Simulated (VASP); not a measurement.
Set up this calculation in VASP 6.6.1, as the native input.

- Task: single point
- Functional: PBE
- Potentials or basis: VASP PAW PBE potentials, release 64 (Zr_sv, Cl)
- Cutoff: 500 eV
- k mesh: 3 × 3 × 5
- Occupations: gaussian, width 0.2 eV
- Spin: no spin polarisation
- Dipole correction: no
- Further INCAR settings: ALGO = Normal; EDIFF = 1e-06; NBANDS = 40

The structure of Zr2Cl lies in POSCAR:

```
Zr2Cl
1.0
    6.9478653341      0.0000000000      0.0000000000
    0.0000000000      6.9478653341      0.0000000000
    0.0000000000      0.0000000000      3.1101301592
Zr Cl
4 2
Direct
    0.2499680121      0.7499680121      0.0000000000
    0.7500319879      0.2500319879      0.0000000000
    0.2500319879      0.2499680121      0.0000000000
    0.7499680121      0.7500319879      0.0000000000
    0.0000000000      0.5000000000      0.0000000000
    0.5000000000      0.0000000000      0.0000000000
```

The cell was generated, and may not be a known phase.

The input as run:

INCAR

```
ALGO     = Normal         # electronic algorithm
EDIFF    = 1E-6           # SCF threshold, eV
ENCUT    = 500            # plane-wave cutoff, eV
GGA      = PE             # functional
GGA_COMPAT= F            
ISIF     = 2              # what is computed and relaxed
ISMEAR   = 0              # smearing method
LASPH    = T              # aspherical terms in the spheres
LCHARG   = F              # write CHGCAR
LREAL    = F              # projectors in reciprocal space
LWAVE    = F              # write WAVECAR
NBANDS   = 40             # bands
NELM     = 120            # most SCF steps
PREC     = Accurate       # precision mode
SIGMA    = 0.2            # smearing width, eV
```

KPOINTS

```
k-points
0
Gamma
  3 3 5
```

Potentials or basis: VASP PAW PBE potentials, release 64 (Zr_sv, Cl).

The run is started by

```console
$ cat potpaw_PBE.64/Zr_sv/POTCAR potpaw_PBE.64/Cl/POTCAR > POTCAR
$ mpirun -np 1 vasp_std > vasp.out
```

Results of the run:

The pressure is -0.2 GPa, the largest force is 0.004 eV/Å and the band gap on the k mesh is zero (bands 31 and 32 overlap by 1.03 eV).

Caveat: the k points lie up to 0.40 Å⁻¹ apart, too coarse for converged energies and pressures of a metal.

Run time: 42 s on 1 thread of Intel Xeon 8481C, with other jobs on the host, peak memory 0.25 GiB.
